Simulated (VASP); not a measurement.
# Zn (P6_3/mmc) in VASP: notebook

Runs on Zn. Level: PBEsol. Tasks: single point, relaxation of cell and atoms.

Everything below comes from runs of VASP 6.6.1. Logs are shortened: lines on timing, memory, paths and dates and some standing lists are left out, and cuts for length are marked.

## (1) The cell of the first run

Symmetry: P6_3/mmc, No. 194, hexagonal system. The conventional cell has a = 2.604 Å, b = 2.604 Å, c = 4.835 Å, α = 90.00°, β = 90.00°, γ = 120.00°. Within 3.4 Å of Zn (site symmetry -6m2) lie 12 Zn at 2.60 to 2.85 Å.

## (2) Single point, PBEsol

INCAR reads:

```
ALGO     = Normal         # electronic algorithm
EDIFF    = 1E-6           # SCF threshold, eV
ENCUT    = 500            # plane-wave cutoff, eV
GGA      = PS             # functional
GGA_COMPAT= False        
ISIF     = 2              # what is computed and relaxed
ISMEAR   = -1             # smearing method
LASPH    = True           # aspherical terms in the spheres
LCHARG   = False          # write CHGCAR
LREAL    = False          # projectors in reciprocal space
LWAVE    = False          # write WAVECAR
NBANDS   = 19             # bands
NELM     = 120            # most SCF steps
PREC     = Accurate       # precision mode
SIGMA    = 0.1            # smearing width, eV
```

KPOINTS reads:

```
k-points
0
Gamma
  10 10 5
```

POSCAR reads:

```
Zn
1.0
    2.6041792871      0.0000000000      0.0000000000
   -1.3020896435      2.2552854186      0.0000000000
    0.0000000000      0.0000000000      4.8354385574
Zn
2
Direct
    0.3333333333      0.6666666667      0.2500000000
    0.6666666667      0.3333333333      0.7500000000
```

Potentials or basis: VASP PAW PBE potentials, release 64 (Zn).

On the command line:

```
cat potpaw_PBE.64/Zn/POTCAR > POTCAR
mpirun -np 1 vasp_std > vasp.out
```

OUTCAR:

```text
EDIFF = 1E-6
   ENCUT = 500
   GGA = PS
   ISIF = 2
   ISMEAR = -1
   LASPH = True
   LREAL = False
   NELM = 120
   PREC = Accurate

 ion  position               nearest neighbor table
   1  0.333  0.667  0.250-   2 2.85   2 2.85   2 2.85   2 2.85   2 2.85   2 2.85
   2  0.667  0.333  0.750-   1 2.85   1 2.85   1 2.85   1 2.85   1 2.85   1 2.85

  LATTYP: Found a hexagonal cell.
 ALAT       =     2.6041792871
 C/A-ratio  =     1.8567994075

  Lattice vectors:

 A1 = (   2.6041792871,   0.0000000000,   0.0000000000)
 A2 = (  -1.3020896435,   2.2552854186,   0.0000000000)
 A3 = (   0.0000000000,   0.0000000000,   4.8354385574)

Analysis of symmetry for initial positions (statically):
=====================================================================
 Subroutine PRICEL returns:
 Original cell was already a primitive cell.

 Routine SETGRP: Setting up the symmetry group for a
 hexagonal supercell.

 Subroutine GETGRP returns: Found 24 space group operations
 (whereof 12 operations were pure point group operations)
 out of a pool of 24 trial point group operations.

The static configuration has the point symmetry D_3d.
 The point group associated with its full space group is D_6h.

Analysis of symmetry for dynamics (positions and initial velocities):
=====================================================================
 Subroutine PRICEL returns:
 Original cell was already a primitive cell.

 Routine SETGRP: Setting up the symmetry group for a
 hexagonal supercell.

 Subroutine GETGRP returns: Found 24 space group operations
 (whereof 12 operations were pure point group operations)
 out of a pool of 24 trial point group operations.

The dynamic configuration has the point symmetry D_3d.
 The point group associated with its full space group is D_6h.

 Subroutine INISYM returns: Found 24 space group operations
 (whereof 12 operations are pure point group operations),
 and found     1 'primitive' translations

----------------------------------------------------------------------------------------

                                     Primitive cell

  volume of cell :      28.3993

  direct lattice vectors                    reciprocal lattice vectors
     2.604179287  0.000000000  0.000000000     0.383998139  0.221701429  0.000000000
    -1.302089644  2.255285419  0.000000000     0.000000000  0.443402858  0.000000000
     0.000000000  0.000000000  4.835438557     0.000000000  0.000000000  0.206806474

  length of vectors
     2.604179287  2.604179287  4.835438557     0.443402858  0.443402858  0.206806474

  position of ions in fractional coordinates (direct lattice)
     0.333333333  0.666666667  0.250000000
     0.666666667  0.333333333  0.750000000

  ion indices of the primitive-cell ions
   primitive index   ion index
                 1           1
                 2           2

----------------------------------------------------------------------------------------

 KPOINTS: k-points

Automatic generation of k-mesh.
 Grid dimensions read from file:
 generate k-points for:   10   10    5

 Generating k-lattice:

  Cartesian coordinates                     Fractional coordinates (reciprocal lattice)
     0.038399814  0.022170143  0.000000000     0.100000000  0.000000000  0.000000000
     0.000000000  0.044340286  0.000000000     0.000000000  0.100000000  0.000000000
     0.000000000  0.000000000  0.041361295     0.000000000  0.000000000  0.200000000

  Length of vectors
     0.044340286  0.044340286  0.041361295

  Shift w.r.t. Gamma in fractional coordinates (k-lattice)
     0.000000000  0.000000000  0.000000000

 Subroutine IBZKPT returns following result:
 ===========================================

 Found     42 irreducible k-points:

 Following reciprocal coordinates:
            Coordinates               Weight
  0.000000  0.000000  0.000000      1.000000
  0.100000  0.000000  0.000000      6.000000
  0.200000  0.000000  0.000000      6.000000
  0.300000  0.000000  0.000000      6.000000
  0.400000  0.000000  0.000000      6.000000
  0.500000  0.000000  0.000000      3.000000
[... 16 lines left out ...]
  0.300000  0.100000  0.200000     24.000000
  0.400000  0.100000  0.200000     24.000000
 [... further k-points ...]
   k-points           NKPTS =     42   k-points in BZ     NKDIM =     42   number of bands    NBANDS=     19
   number of dos      NEDOS =    301   number of ions     NIONS =      2
   total plane-waves  NPLWV =  14400
   dimension x,y,z NGX =    20 NGY =   20 NGZ =   36
   dimension x,y,z NGXF=    40 NGYF=   40 NGZF=   72
   ions per type =               2
   NGX,Y,Z   is equivalent  to a cutoff of  12.77, 12.77, 12.38 a.u.
   NGXF,Y,Z  is equivalent  to a cutoff of  25.54, 25.54, 24.75 a.u.
 SYSTEM =  unknown system
   PREC   = accura    normal or accurate (medium, high low for compatibility)
   ISTART =      0    job   : 0-new  1-cont  2-samecut
   ICHARG =      2    charge: 1-file 2-atom 10-const
   ISPIN  =      1    spin polarized calculation?
   LNONCOLLINEAR =      F non collinear calculations
   LSORBIT =      F    spin-orbit coupling
   LASPH  =      T    aspherical Exc in radial PAW
   ENCUT  =  500.0 eV  36.75 Ry    6.06 a.u.   4.75  4.75  8.82*2*pi/ulx,y,z
   NELM   =    120;   NELMIN=  2; NELMDL= -5     # of ELM steps
   EDIFF  = 0.1E-05   stopping-criterion for ELM
   LREAL  =      F    real-space projection
   EDIFFG = 0.1E-04   stopping-criterion for IOM
   NSW    =      0    number of steps for IOM
   IBRION =     -1    ionic relax: 0-MD 1-quasi-New 2-CG
   NFREE  =      0    steps in history (QN), initial steepest desc. (CG)
   ISIF   =      2    stress and relaxation
   ISYM   =      2    0-nonsym 1-usesym 2-fastsym
   POTIM  = 0.5000    time-step for ionic-motion
   TEBEG  =    0.0;   TEEND  =   0.0 temperature during run
   PSTRESS=    0.0 pullay stress
   NELECT =      24.0000    total number of electrons
   NUPDOWN=      -1.0000    fix difference up-down
   EMIN   =  10.00;   EMAX   =-10.00  energy-range for DOS
   EFERMI =   0.00;   METHOD = LEGACY
   ISMEAR =    -1;   SIGMA  =   0.10  broadening in eV -4-tet -1-fermi 0-gaus
   EFERMI_NEDOS =   21; number of points for ismear=-14 and -15
   IALGO  =     38    algorithm
   IMIX   =      4    mixing-type and parameters
     AMIX     =   0.40;   BMIX     =  1.00
     AMIX_MAG =   1.60;   BMIX_MAG =  1.00
  volume/ion in A,a.u.               =      14.20        95.82
  Fermi-wavevector in a.u.,A,eV,Ry     =   1.547780  2.924880 32.594418  2.395622
  Thomas-Fermi vector in A             =   2.652824
   LORBIT       =      0    0 simple, 1 ext, 2 COOP (PROOUT), +10 PAW based schemes
   GGA     = PS    functional components
   LHFCALC =     F    Hartree Fock is set to
   AEXX    =    0.0000 exact exchange contribution
   IVDW    =     0    specifies the selected vdW correction
   LEPSILON=     F    determine dielectric tensor
   LRPA    =     F    only Hartree local field effects (RPA)
 non-spin polarized calculation
  energy-cutoff  :      500.00
  volume of cell :       28.40
 maximum number of plane-waves:       732
 NGX is ok and might be reduce to    20

 number of electron      24.0000031 magnetization

 Free energy of the ion-electron system (eV)
  ---------------------------------------------------
  ext. energy  EPLUGINS =         0.00000000
  ---------------------------------------------------
  free energy    TOTEN  =        -3.18996131 eV

  energy without entropy =       -3.17979395  energy(sigma->0) =       -3.18487763

 E-fermi :   3.3708     XC(G=0): -12.0658

 val. band max:        3.2297054287   @ k =   0.1000   0.0000   0.2000
 cond. band min:       3.4328476466   @ k =   0.4000   0.0000   0.0000
 fundamental gap:      0.2031422179
 Fermi energy:         3.3707966992

 k-point     1 :       0.0000    0.0000    0.0000
  band No.  band energies     occupation
      1      -7.5358      2.00000
      2      -5.4771      2.00000
      3      -4.6594      2.00000
      4      -4.3943      2.00000
      5      -4.3943      2.00000
      6      -4.3365      2.00000
[... 11 lines left out ...]
     18      23.2826      0.00000
     19      23.4195      0.00000

 k-point     2 :       0.1000    0.0000    0.0000
  band No.  band energies     occupation
      1      -7.2264      2.00000
      2      -5.3373      2.00000
      3      -4.6286      2.00000
      4      -4.4243      2.00000
      5      -4.3684      2.00000
      6      -4.3166      2.00000
[... 11 lines left out ...]
     18      21.8466      0.00000
     19      23.9364      0.00000

 k-point     3 :       0.2000    0.0000    0.0000
  band No.  band energies     occupation
      1      -6.3515      2.00000
      2      -5.0622      2.00000
      3      -4.5882      2.00000
      4      -4.4842      2.00000
      5      -4.3813      2.00000
      6      -4.2936      2.00000
[... 11 lines left out ...]
     18      20.0455      0.00000
     19      20.1798      0.00000

 k-point     4 :       0.3000    0.0000    0.0000
  band No.  band energies     occupation
      1      -5.3745      2.00000
      2      -5.0410      2.00000
      3      -4.7080      2.00000
      4      -4.4585      2.00000
      5      -4.2998      2.00000
      6      -4.2481      2.00000
[... 11 lines left out ...]
     18      19.1303      0.00000
     19      21.0690      0.00000

 k-point     5 :       0.4000    0.0000    0.0000
  band No.  band energies     occupation
      1      -5.2086      2.00000
      2      -5.1248      2.00000
      3      -4.9079      2.00000
      4      -4.3699      2.00000
      5      -4.2949      2.00000
      6      -4.2081      2.00000
[... 11 lines left out ...]
     18      18.5809      0.00000
     19      20.1195      0.00000
[... 334 lines left out ...]
      2      -5.1077      2.00000
      3      -4.6045      2.00000
      4      -4.4875      2.00000
      5      -4.4762      2.00000
      6      -4.2761      2.00000
[... 11 lines left out ...]
     18      19.5354      0.00000
     19      23.6424      0.00000

 k-point    22 :       0.2000    0.1000    0.2000
  band No.  band energies     occupation
      1      -5.4498      2.00000
      2      -4.8904      2.00000
      3      -4.6514      2.00000
      4      -4.5510      2.00000
      5      -4.5409      2.00000
      6      -4.3247      2.00000
[... 11 lines left out ...]
     18      17.6787      0.00000
     19      20.4537      0.00000

 k-point    23 :       0.3000    0.1000    0.2000
  band No.  band energies     occupation
      1      -5.0992      2.00000
      2      -5.0000      2.00000
      3      -4.7626      2.00000
      4      -4.6032      2.00000
      5      -4.3002      2.00000
      6      -4.1440      2.00000
[... 11 lines left out ...]
     18      16.4877      0.00000
     19      19.0595      0.00000

 k-point    24 :       0.4000    0.1000    0.2000
  band No.  band energies     occupation
      1      -5.1352      2.00000
      2      -5.1123      2.00000
      3      -4.8415      2.00000
      4      -4.6012      2.00000
      5      -4.2752      2.00000
      6      -4.0942      2.00000
[... 11 lines left out ...]
     18      15.8425      0.00000
     19      20.2664      0.00000

 [... further k-points ...]

------------------------ aborting loop because EDIFF is reached ----------------------------------------

  FORCE on cell =-STRESS in cart. coord.  units (eV):
  Direction    XX          YY          ZZ          XY          YZ          ZX
  --------------------------------------------------------------------------------------
  -------------------------------------------------------------------------------------
  Total        0.0957886      0.0957886      0.0534917      0.0000000     -0.0000000      0.0000000
  in kB        5.4040129      5.4040129      3.0177861      0.0000000     -0.0000000      0.0000000
  external PRESSURE =       4.6086039 kB  Pullay stress =       0.0000000 kB

 VOLUME and BASIS-vectors are now :
 -----------------------------------------------------------------------------
  energy-cutoff  :      500.00
  volume of cell :       28.40
      direct lattice vectors                 reciprocal lattice vectors
     2.604179287  0.000000000  0.000000000     0.383998139  0.221701429  0.000000000
    -1.302089644  2.255285419  0.000000000     0.000000000  0.443402858  0.000000000
     0.000000000  0.000000000  4.835438557     0.000000000  0.000000000  0.206806474

 POSITION                                       TOTAL-FORCE (eV/Angst)
 -----------------------------------------------------------------------------------
     -0.00000      1.50352      1.20886         0.000000     -0.000000      0.000000
      1.30209      0.75176      3.62658        -0.000000      0.000000      0.000000
 -----------------------------------------------------------------------------------
    total drift:                                0.000000     -0.000000      0.000000

  FREE ENERGIE OF THE ION-ELECTRON SYSTEM (eV)
  ---------------------------------------------------
  free  energy   TOTEN  =        -3.1899613128 eV

  energy  without entropy=       -3.1797939469  energy(sigma->0) =       -3.18487763
```

Wall time 19 s (1 thread of Intel Xeon (Emerald Rapids), shared host); peak memory 0.14 GiB.

Results:

```yaml
Free_energy: -3.1900 eV
Pressure: 0.5 GPa
Band_gap_on_the_k_mesh: zero (bands 12 and 13 overlap by 4.10 eV)
```

Stress tensor (GPa, compression positive):
```
0.54 0.00 0.00
0.00 0.54 0.00
0.00 0.00 0.30
```

Caveat: the PAW data sets were made with another functional, which shifts forces and pressure a little.

(Continued in part 2 of 2.)

The gap in the log of VASP goes by the Fermi energy; the results here count the filled bands.